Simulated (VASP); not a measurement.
# Ga2O3 (R-3) in VASP: notebook

The runs below take Ga2O3 through single point, with PBE.

Everything below comes from runs of VASP 6.6.1. Logs are shortened: lines on timing, memory, paths and dates and some standing lists are left out, and cuts for length are marked.

## Step 1: The cell of the first run

Symmetry: R-3, No. 148, trigonal system. Conventional cell: a = 5.057 Å, b = 5.057 Å, c = 13.623 Å, α = 90.00°, β = 90.00°, γ = 120.00°. Ga (site symmetry 3) has 6 O at 1.98 to 2.04 Å within 2.6 Å. Within 2.6 Å of Ga (site symmetry 3) lie 6 O at 1.92 to 2.18 Å. Within 2.9 Å of O (site symmetry 1) lie 4 Ga at 1.92 to 2.18 Å and 8 O at 2.66 to 2.88 Å.

## Step 2: Single point, PBE

File INCAR:

```
SYSTEM = Ga2O3
PREC     = Accurate       ! precision mode
ENCUT    = 600            ! plane-wave cutoff, eV
EDIFF    = 1E-6           ! SCF threshold, eV
ISMEAR   = 0              ! smearing method
SIGMA    = 0.05           ! smearing width, eV
LREAL    = .False.        ! projectors in reciprocal space
LASPH    = .True.         ! aspherical terms in the spheres
NELM     = 120            ! most SCF steps
ALGO     = Normal         ! electronic algorithm
ISIF     = 2              ! what is computed and relaxed
LWAVE    = .False.        ! write WAVECAR
LCHARG   = .False.        ! write CHGCAR
GGA      = PE             ! functional
NBANDS   = 55             ! bands
GGA_COMPAT= .False.
```

File KPOINTS:

```
regular mesh
0
Gamma
  6 6 6
  0 0 0
```

File POSCAR:

```
Ga2O3
1.0
    2.5287245564      1.4599598033      4.5410352127
   -2.5287245564      1.4599598033      4.5410352127
    0.0000000000     -2.9199196066      4.5410352127
Ga O
4 6
Direct
    0.3485282838      0.3485282838      0.3485282838
    0.1367907760      0.1367907760      0.1367907760
    0.6514717162      0.6514717162      0.6514717162
    0.8632092240      0.8632092240      0.8632092240
    0.5512559652      0.9449092988      0.2539562674
    0.2539562674      0.5512559652      0.9449092988
    0.9449092988      0.2539562674      0.5512559652
    0.4487440348      0.0550907012      0.7460437326
    0.7460437326      0.4487440348      0.0550907012
    0.0550907012      0.7460437326      0.4487440348
```

Potentials or basis: VASP PAW PBE potentials, release 64 (Ga_d, O).

The run is started by

```
$ cat potpaw_PBE.64/Ga_d/POTCAR potpaw_PBE.64/O/POTCAR > POTCAR
$ mpirun -np 1 vasp_std > vasp.out
```

OUTCAR:

```text
SYSTEM = Ga2O3
   PREC = Accurate
   ENCUT = 600
   EDIFF = 1E-6
   ISMEAR = 0
   LREAL = .False.
   LASPH = .True.
   NELM = 120
   ISIF = 2
   GGA = PE

 ion  position               nearest neighbor table
   1  0.349  0.349  0.349-   9 1.98   8 1.98  10 1.98   6 2.04   7 2.04   5 2.04   2 2.88
   2  0.137  0.137  0.137-  10 1.92   8 1.92   9 1.92   6 2.18   7 2.18   5 2.18   1 2.88
   3  0.651  0.651  0.651-   6 1.98   5 1.98   7 1.98   9 2.04  10 2.04   8 2.04   4 2.88
   4  0.863  0.863  0.863-   7 1.92   5 1.92   6 1.92   9 2.18  10 2.18   8 2.18   3 2.88
   5  0.551  0.945  0.254-   4 1.92   3 1.98   1 2.04   2 2.18
   6  0.254  0.551  0.945-   4 1.92   3 1.98   1 2.04   2 2.18
   7  0.945  0.254  0.551-   4 1.92   3 1.98   1 2.04   2 2.18
   8  0.449  0.055  0.746-   2 1.92   1 1.98   3 2.04   4 2.18
   9  0.746  0.449  0.055-   2 1.92   1 1.98   3 2.04   4 2.18
  10  0.055  0.746  0.449-   2 1.92   1 1.98   3 2.04   4 2.18

  LATTYP: Found a trigonal (rhomboedric) cell.
 ALAT       =     5.3987898007
 COS(alpha) =     0.5612266819

  Lattice vectors:

 A1 = (   2.5287245564,   1.4599598033,   4.5410352127)
 A2 = (  -2.5287245564,   1.4599598033,   4.5410352127)
 A3 = (   0.0000000000,  -2.9199196066,   4.5410352127)

Analysis of symmetry for initial positions (statically):
=====================================================================
 Subroutine PRICEL returns:
 Original cell was already a primitive cell.

 Routine SETGRP: Setting up the symmetry group for a
 trigonal (rhombohedral) supercell.

 Subroutine GETGRP returns: Found  6 space group operations
 (whereof  6 operations were pure point group operations)
 out of a pool of 12 trial point group operations.

The static configuration has the point symmetry S_6 .

Analysis of symmetry for dynamics (positions and initial velocities):
=====================================================================
 Subroutine PRICEL returns:
 Original cell was already a primitive cell.

 Routine SETGRP: Setting up the symmetry group for a
 trigonal (rhombohedral) supercell.

 Subroutine GETGRP returns: Found  6 space group operations
 (whereof  6 operations were pure point group operations)
 out of a pool of 12 trial point group operations.

The dynamic configuration has the point symmetry S_6 .

 Subroutine INISYM returns: Found  6 space group operations
 (whereof  6 operations are pure point group operations),
 and found     1 'primitive' translations

----------------------------------------------------------------------------------------

                                     Primitive cell

  volume of cell :     100.5885

  direct lattice vectors                    reciprocal lattice vectors
     2.528724556  1.459959803  4.541035213     0.197728139  0.114158394  0.073404701
    -2.528724556  1.459959803  4.541035213    -0.197728139  0.114158394  0.073404701
     0.000000000 -2.919919607  4.541035213     0.000000000 -0.228316788  0.073404701

  length of vectors
     5.398789801  5.398789801  5.398789801     0.239826617  0.239826617  0.239826617

  position of ions in fractional coordinates (direct lattice)
     0.348528284  0.348528284  0.348528284
     0.136790776  0.136790776  0.136790776
     0.651471716  0.651471716  0.651471716
     0.863209224  0.863209224  0.863209224
     0.551255965  0.944909299  0.253956267
     0.253956267  0.551255965  0.944909299
     0.944909299  0.253956267  0.551255965
     0.448744035  0.055090701  0.746043733
     0.746043733  0.448744035  0.055090701
     0.055090701  0.746043733  0.448744035

  ion indices of the primitive-cell ions
   primitive index   ion index
                 1           1
                 2           2
                 3           3
                 4           4
                 5           5
                 6           6
                 7           7
                 8           8
                 9           9
                10          10

----------------------------------------------------------------------------------------

 KPOINTS: regular mesh

Automatic generation of k-mesh.
 Grid dimensions read from file:
 generate k-points for:    6    6    6

 Generating k-lattice:

  Cartesian coordinates                     Fractional coordinates (reciprocal lattice)
     0.032954690  0.019026399  0.012234117     0.166666667  0.000000000  0.000000000
    -0.032954690  0.019026399  0.012234117     0.000000000  0.166666667  0.000000000
     0.000000000 -0.038052798  0.012234117     0.000000000  0.000000000  0.166666667

  Length of vectors
     0.039971103  0.039971103  0.039971103

  Shift w.r.t. Gamma in fractional coordinates (k-lattice)
     0.000000000  0.000000000  0.000000000

 Subroutine IBZKPT returns following result:
 ===========================================

 Found     40 irreducible k-points:

 Following reciprocal coordinates:
            Coordinates               Weight
  0.000000  0.000000  0.000000      1.000000
  0.166667  0.000000 -0.000000      6.000000
  0.333333  0.000000 -0.000000      6.000000
  0.500000  0.000000  0.000000      3.000000
  0.166667  0.166667 -0.000000      6.000000
  0.333333  0.166667  0.000000      6.000000
[... 16 lines left out ...]
  0.333333  0.333333  0.166667      6.000000
  0.500000  0.333333  0.166667      6.000000
 [... further k-points ...]
   k-points           NKPTS =     40   k-points in BZ     NKDIM =     40   number of bands    NBANDS=     55
   number of dos      NEDOS =    301   number of ions     NIONS =     10
   total plane-waves  NPLWV = 110592
   dimension x,y,z NGX =    48 NGY =   48 NGZ =   48
   dimension x,y,z NGXF=    96 NGYF=   96 NGZF=   96
   ions per type =               4   6
   NGX,Y,Z   is equivalent  to a cutoff of  14.78, 14.78, 14.78 a.u.
   NGXF,Y,Z  is equivalent  to a cutoff of  29.56, 29.56, 29.56 a.u.
 SYSTEM =  Ga2O3
   PREC   = accura    normal or accurate (medium, high low for compatibility)
   ISTART =      0    job   : 0-new  1-cont  2-samecut
   ICHARG =      2    charge: 1-file 2-atom 10-const
   ISPIN  =      1    spin polarized calculation?
   LNONCOLLINEAR =      F non collinear calculations
   LSORBIT =      F    spin-orbit coupling
   LASPH  =      T    aspherical Exc in radial PAW
   ENCUT  =  600.0 eV  44.10 Ry    6.64 a.u.  10.78 10.78 10.78*2*pi/ulx,y,z
   NELM   =    120;   NELMIN=  2; NELMDL= -5     # of ELM steps
   EDIFF  = 0.1E-05   stopping-criterion for ELM
   LREAL  =      F    real-space projection
   EDIFFG = 0.1E-04   stopping-criterion for IOM
   NSW    =      0    number of steps for IOM
   IBRION =     -1    ionic relax: 0-MD 1-quasi-New 2-CG
   NFREE  =      0    steps in history (QN), initial steepest desc. (CG)
   ISIF   =      2    stress and relaxation
   ISYM   =      2    0-nonsym 1-usesym 2-fastsym
   POTIM  = 0.5000    time-step for ionic-motion
   TEBEG  =    0.0;   TEEND  =   0.0 temperature during run
   PSTRESS=    0.0 pullay stress
   NELECT =      88.0000    total number of electrons
   NUPDOWN=      -1.0000    fix difference up-down
   EMIN   =  10.00;   EMAX   =-10.00  energy-range for DOS
   EFERMI =   0.00;   METHOD = LEGACY
   ISMEAR =     0;   SIGMA  =   0.05  broadening in eV -4-tet -1-fermi 0-gaus
   EFERMI_NEDOS =   21; number of points for ismear=-14 and -15
   IALGO  =     38    algorithm
   IMIX   =      4    mixing-type and parameters
     AMIX     =   0.40;   BMIX     =  1.00
     AMIX_MAG =   1.60;   BMIX_MAG =  1.00
  volume/ion in A,a.u.               =      10.06        67.88
  Fermi-wavevector in a.u.,A,eV,Ry     =   1.565740  2.958819 33.355234  2.451541
  Thomas-Fermi vector in A             =   2.668171
   LORBIT       =      0    0 simple, 1 ext, 2 COOP (PROOUT), +10 PAW based schemes
   GGA     = PE    functional components
   LHFCALC =     F    Hartree Fock is set to
   AEXX    =    0.0000 exact exchange contribution
   IVDW    =     0    specifies the selected vdW correction
   LEPSILON=     F    determine dielectric tensor
   LRPA    =     F    only Hartree local field effects (RPA)
 non-spin polarized calculation
 Gauss-broadening in eV      SIGMA  =   0.05
  energy-cutoff  :      600.00
  volume of cell :      100.59
 maximum number of plane-waves:      3378
 NGX is ok and might be reduce to    48

 number of electron      88.0000011 magnetization

 Free energy of the ion-electron system (eV)
  ---------------------------------------------------
  ext. energy  EPLUGINS =         0.00000000
  ---------------------------------------------------
  free energy    TOTEN  =       -59.29936714 eV

  energy without entropy =      -59.29936714  energy(sigma->0) =      -59.29936714

 E-fermi :   4.3973     XC(G=0): -11.9619

 val. band max:        4.0995322190   @ k =  -0.1667   0.1667   0.0000
 cond. band min:       6.4830840595   @ k =   0.0000   0.0000   0.0000
 fundamental gap:      2.3835518405
 Fermi energy:         4.3973037985

 k-point     1 :       0.0000    0.0000    0.0000
  band No.  band energies     occupation
      1     -14.5915      2.00000
      2     -12.7355      2.00000
      3     -12.7355      2.00000
      4     -12.7152      2.00000
      5     -12.6962      2.00000
      6     -12.6962      2.00000
[... 47 lines left out ...]
     54      15.0066      0.00000
     55      16.4142      0.00000

 k-point     2 :       0.1667    0.0000   -0.0000
  band No.  band energies     occupation
      1     -14.4738      2.00000
      2     -12.8596      2.00000
      3     -12.7536      2.00000
      4     -12.7388      2.00000
      5     -12.7059      2.00000
      6     -12.6829      2.00000
[... 47 lines left out ...]
     54      15.5031      0.00000
     55      16.2841      0.00000
[... 1216 lines left out ...]
     54      15.9153      0.00000
     55      16.1878      0.00000

 k-point    24 :       0.5000    0.3333    0.1667
  band No.  band energies     occupation
      1     -13.9526      2.00000
      2     -13.2474      2.00000
      3     -12.8873      2.00000
      4     -12.8509      2.00000
      5     -12.7456      2.00000
      6     -12.6845      2.00000
[... 47 lines left out ...]
     54      15.9959      0.00000
     55      16.1379      0.00000

 [... further k-points ...]
[... 5 lines left out ...]
  --------------------------------------------------------------------------------------
  -------------------------------------------------------------------------------------
  Total        0.8185618      0.8185618      0.8344353      0.0000004      0.0000000      0.0000000
  in kB       13.0380755     13.0380755     13.2909093      0.0000056      0.0000000      0.0000000
  external PRESSURE =      13.1223535 kB  Pullay stress =       0.0000000 kB

 VOLUME and BASIS-vectors are now :
 -----------------------------------------------------------------------------
  energy-cutoff  :      600.00
  volume of cell :      100.59
      direct lattice vectors                 reciprocal lattice vectors
     2.528724556  1.459959803  4.541035213     0.197728139  0.114158394  0.073404701
    -2.528724556  1.459959803  4.541035213    -0.197728139  0.114158394  0.073404701
     0.000000000 -2.919919607  4.541035213     0.000000000 -0.228316788  0.073404701

 POSITION                                       TOTAL-FORCE (eV/Angst)
 -----------------------------------------------------------------------------------
      0.00000      0.00000      4.74804         0.000000      0.000000      0.612392
      0.00000      0.00000      1.86352         0.000000      0.000000      0.469249
      0.00000      0.00000      8.87507         0.000000      0.000000     -0.612392
      0.00000      0.00000     11.75959         0.000000      0.000000     -0.469249
     -0.99544      1.44281      7.94736         0.073584      0.021996     -0.017439
     -0.75179     -1.58348      7.94736        -0.055841      0.052728     -0.017439
      1.74723      0.14067      7.94736        -0.017743     -0.074724     -0.017439
      0.99544     -1.44281      5.67574        -0.073584     -0.021996      0.017439
      0.75179      1.58348      5.67574         0.055841     -0.052728      0.017439
     -1.74723     -0.14067      5.67574         0.017743      0.074724      0.017439
 -----------------------------------------------------------------------------------
    total drift:                                0.000000     -0.000000      0.000000

  FREE ENERGIE OF THE ION-ELECTRON SYSTEM (eV)
  ---------------------------------------------------
  free  energy   TOTEN  =       -59.2993671355 eV

  energy  without entropy=      -59.2993671355  energy(sigma->0) =      -59.29936714
```

It took 8.3 min on 1 thread of Oxide Virtual Turin-like, shared host; peak memory 0.39 GiB.

Results:

```yaml
Free_energy: -59.2994 eV
Pressure: 1.3 GPa
Largest_force: 0.612 eV/Å
Band_gap_on_the_k_mesh: 2.38 eV (least direct gap 2.61 eV)
```

Forces on the atoms (eV/Å):
```
Ga   0.000  0.000  0.612
Ga   0.000  0.000  0.469
Ga   0.000  0.000 -0.612
Ga   0.000  0.000 -0.469
O    0.074  0.022 -0.017
O   -0.056  0.053 -0.017
O   -0.018 -0.075 -0.017
O   -0.074 -0.022  0.017
O    0.056 -0.053  0.017
O    0.018  0.075  0.017
```

A k mesh can miss the band edges. PBE gaps usually lie below the measured ones, often by a third to a half.

## Step 3: Single point, PBE

File INCAR:

```
SYSTEM = Ga2O3
PREC = Accurate
ENCUT = 600
EDIFF = 1E-6
ISMEAR = 0
SIGMA = 0.05
LREAL = .False.
LASPH = .True.
NELM = 120
ALGO = Normal
ISIF = 2
LWAVE = .False.
LCHARG = .False.
GGA = PE
NBANDS = 55
GGA_COMPAT = .False.
```

KPOINTS is that of step 2.

File POSCAR:

```
Ga2O3
1.0
    2.5287245564      1.4599598033      4.5410352127
   -2.5287245564      1.4599598033      4.5410352127
    0.0000000000     -2.9199196066      4.5410352127
Ga O
4 6
Direct
    0.3411878136      0.3411878136      0.3411878136
    0.1294503058      0.1294503058      0.1294503058
    0.6588121864      0.6588121864      0.6588121864
    0.8705496942      0.8705496942      0.8705496942
    0.5493385973      0.9429919309      0.2579125348
    0.2579125348      0.5493385973      0.9429919309
    0.9429919309      0.2579125348      0.5493385973
    0.4506614027      0.0570080691      0.7420874652
    0.7420874652      0.4506614027      0.0570080691
    0.0570080691      0.7420874652      0.4506614027
```

Potentials or basis: VASP PAW PBE potentials, release 64 (Ga_d, O).

The run is started by

```
$ cat potpaw_PBE.64/Ga_d/POTCAR potpaw_PBE.64/O/POTCAR > POTCAR
$ mpirun -np 1 vasp_std > vasp.out
```

Wall time 6.2 min (1 thread of Oxide Virtual Turin-like, shared host); peak memory 0.38 GiB.

It converged, with:

```yaml
Free_energy: -58.9679 eV
Pressure: 3.3 GPa
Largest_force: 1.367 eV/Å
Band_gap_on_the_k_mesh: 2.36 eV (least direct gap 2.57 eV)
```

Forces in eV/Å, atoms in the order of the input:
```
Ga   0.000  0.000  1.367
Ga   0.000  0.000  0.836
Ga   0.000  0.000 -1.367
Ga   0.000  0.000 -0.836
O    0.315  0.063 -0.071
O   -0.212  0.241 -0.071
O   -0.103 -0.304 -0.071
O   -0.315 -0.063  0.071
O    0.212 -0.241  0.071
O    0.103  0.304  0.071
```

Stress tensor (GPa, compression positive):
```
3.13 0.00 0.00
0.00 3.13 0.00
0.00 0.00 3.62
```

Levels at points of the mesh, in eV from the valence-band top:
| k point | band 40 | band 41 | band 42 | band 43 | band 44 | band 45 | band 46 | band 47 | band 48 | band 49 |
| --- | --- | --- | --- | --- | --- | --- | --- | --- | --- | --- |
| (0.00, 0.00, 0.00) | -0.30 | -0.30 | -0.24 | -0.21 | -0.21 | 2.36 | 6.05 | 6.73 | 8.32 | 9.83 |
| (0.50, 0.00, 0.00) | -1.08 | -0.96 | -0.78 | -0.15 | -0.14 | 5.67 | 5.74 | 6.51 | 6.76 | 8.57 |
| (0.50, 0.50, 0.00) | -1.05 | -0.84 | -0.61 | -0.24 | -0.17 | 6.00 | 6.17 | 7.28 | 7.36 | 7.87 |
| (0.50, 0.50, 0.50) | -1.28 | -0.28 | -0.28 | -0.26 | -0.26 | 5.26 | 5.50 | 6.81 | 7.94 | 8.35 |

Caveat: the cell stands under pressure; forces of over 1 eV/Å act on the atoms, so gaps and moduli don't describe the material at rest. A hybrid or GW would open this gap; PBE tends to underestimate it.
